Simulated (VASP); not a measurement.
## Mg5Te2: relaxation of cell and atoms with PBE

The system is Mg5Te2.

```
Mg Te
1.0
     4.35214    0.00000    0.00000
    -2.17607    3.76906    0.00000
     0.00000    0.00000    9.62823
Mg Te
5 2
Direct
  0.66667 0.33333 0.50000
  0.33333 0.66667 0.86921
  0.33333 0.66667 0.13079
  0.00000 0.00000 0.84254
  0.00000 0.00000 0.15746
  0.66667 0.33333 0.00000
  0.33333 0.66667 0.50000
```

The cell was generated, and may not be a known phase.

- Program: VASP 6.6.1
- Task: relaxation of cell and atoms
- Functional: PBE
- Potentials or basis: VASP PAW PBE potentials, release 64 (Mg, Te)
- Cutoff: 600 eV
- k mesh: 4 × 4 × 2
- Occupations: gaussian, width 0.2 eV
- Spin: no spin polarisation
- Dipole correction: no
- Further INCAR settings: ALGO = Normal; EDIFF = 1e-07; IBRION = 2; EDIFFG = -0.08; NSW = 36; ISIF = 3

```yaml
Relaxed_volume: 29.66 Å³/atom
Relaxed_cell: a = 4.995 Å, b = 4.995 Å, c = 9.609 Å, α = 90.00°, β = 90.00°, γ = 120.00°
Space_group_after_relaxing_to_0.1_Å: P-6m2 (No. 187)
Energy_gained_by_relaxing: 589.8 meV/atom
Ionic_steps: 14
Pressure_after_relaxing: -0.1 GPa
Largest_force_after_relaxing: 0.064 eV/Å
Band_gap_on_the_k_mesh: zero (bands 11 and 12 overlap by 0.60 eV)
```

Forces on the atoms (eV/Å):
```
Mg   0.000  0.000  0.000
Mg   0.000  0.000  0.064
Mg   0.000  0.000 -0.064
Mg   0.000  0.000 -0.006
Mg   0.000  0.000  0.006
Te   0.000  0.000  0.000
Te   0.000  0.000  0.000
```

Stress tensor (GPa, compression positive):
```
-0.03  0.00  0.00
 0.00 -0.03  0.00
 0.00  0.00 -0.18
```

The path:
```csv
step,energy change (eV),largest force (eV/Å),pressure (GPa),volume (Å³)
1,0.0000,2.7177,20.83,157.94
2,-3.7946,0.4879,-1.20,234.49
3,-3.8211,0.6423,-0.07,223.87
4,-3.8230,0.6127,-0.29,225.71
5,-3.8660,0.5126,-0.25,224.37
6,-3.9458,0.2773,-0.04,220.34
7,-3.9172,0.0776,0.86,212.35
8,-3.9616,0.1454,0.26,217.05
9,-4.0058,0.1247,-0.10,217.43
10,-4.0821,0.0597,-0.97,218.28
11,-4.1238,0.0522,-0.40,210.68
12,-4.1266,0.0862,-0.21,208.54
13,-4.1266,0.0897,-0.19,208.35
14,-4.1288,0.0640,-0.08,207.65
```

Final structure:
```xyz
7
Lattice="4.9952 0.0000 0.0000 -2.4976 4.3260 0.0000 0.0000 0.0000 9.6092" Properties=species:S:1:pos:R:3 pbc="T T T"
Mg    2.4976    1.4420    4.8046
Mg    0.0000    2.8840    7.8515
Mg    0.0000    2.8840    1.7577
Mg    0.0000    0.0000    7.8659
Mg    0.0000    0.0000    1.7433
Te    2.4976    1.4420    0.0000
Te    0.0000    2.8840    4.8046
```

Levels at points of the mesh, in eV from the Fermi level:
```csv
k point,band 7,band 8,band 9,band 10,band 11,band 12,band 13,band 14,band 15
"(0.00, 0.00, 0.00)",-3.07,-2.76,-2.76,-1.11,0.60,0.82,0.83,0.83,2.01
"(0.50, 0.00, 0.00)",-3.64,-3.28,-1.84,-1.69,-0.70,0.39,0.63,0.69,1.31
"(0.00, 0.00, 0.50)",-2.78,-2.78,-2.23,-1.12,0.17,0.69,0.76,0.76,1.81
"(0.50, 0.00, 0.50)",-3.50,-3.44,-2.45,-1.97,-0.23,0.00,0.79,1.09,1.10
```

It took 7.4 min on 1 thread of Intel(R) Xeon(R) Processor (Emerald Rapids) (shared host), peak memory 0.33 GiB.

Caveat: the k points lie up to 0.36 Å⁻¹ apart in the final cell, too coarse for converged energies and pressures of a metal; the volume moved by over 15 % at a fixed basis, so the end points are rough; semilocal functionals underestimate gaps, and a narrow one can read as zero; spin-orbit coupling is left out, which moves the levels of the heavy elements; the relaxation stopped at a loose force limit of 0.08 eV/Å, so its end isn't a converged minimum.
